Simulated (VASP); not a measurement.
## TaBiO: single point with PBE

The system is TaBiO.

```
CELL_PARAMETERS angstrom
3.95495 0.00000 0.00000
0.00000 3.95495 0.00000
0.00000 0.00000 3.87142
ATOMIC_POSITIONS crystal
Ta 0.00000 0.00000 0.50000
Bi 0.50000 0.50000 0.00000
O 0.00000 0.00000 0.00000
```

The cell was generated, and may not be a known phase.

```json
{
 "Program": "VASP 6.6.1",
 "Task": "single point",
 "Functional": "PBE",
 "Potentials or basis": "VASP PAW PBE potentials, release 64 (Ta_pv, Bi_d, O)",
 "Cutoff": "600 eV",
 "k mesh": "4 × 4 × 4",
 "Occupations": "gaussian, width 0.15 eV",
 "Spin": "no spin polarisation",
 "Dipole correction": "no",
 "Further INCAR settings": "ALGO = Normal; EDIFF = 1e-06; NBANDS = 23"
}
```

| Item | Value |
| --- | --- |
| Pressure | -0.1 GPa |
| Band gap on the k mesh | zero (bands 16 and 17 overlap by 1.29 eV) |

Stress tensor (GPa, compression positive):
```
-0.39  0.00  0.00
 0.00 -0.39  0.00
 0.00  0.00  0.42
```

Levels at points of the mesh, in eV from the Fermi level:
```tsv
k point	band 13	band 14	band 15	band 16	band 17	band 18	band 19	band 20
(0.00, 0.00, 0.00)	-4.78	-1.37	-0.73	0.43	0.43	0.84	0.84	1.64
(0.50, 0.00, 0.00)	-4.39	-4.33	-1.51	-1.48	0.46	1.23	3.20	3.49
(0.50, 0.50, 0.00)	-4.60	-0.29	-0.29	-0.26	-0.26	0.60	1.32	1.67
(0.00, 0.00, 0.50)	-6.65	-5.38	-0.94	0.92	2.45	2.45	4.00	4.00
(0.50, 0.00, 0.50)	-4.96	-3.44	-2.06	-1.71	0.15	1.41	1.68	3.13
(0.50, 0.50, 0.50)	-7.58	-3.71	1.03	1.03	1.64	1.64	1.67	1.76
```

It took 20 s on 1 thread of Intel Xeon 8481C, on a shared host, peak memory 0.19 GiB.

Caveat: the k points lie up to 0.41 Å⁻¹ apart, too coarse for converged energies and pressures of a metal; spin-orbit coupling is left out, which moves the levels of the heavy elements.
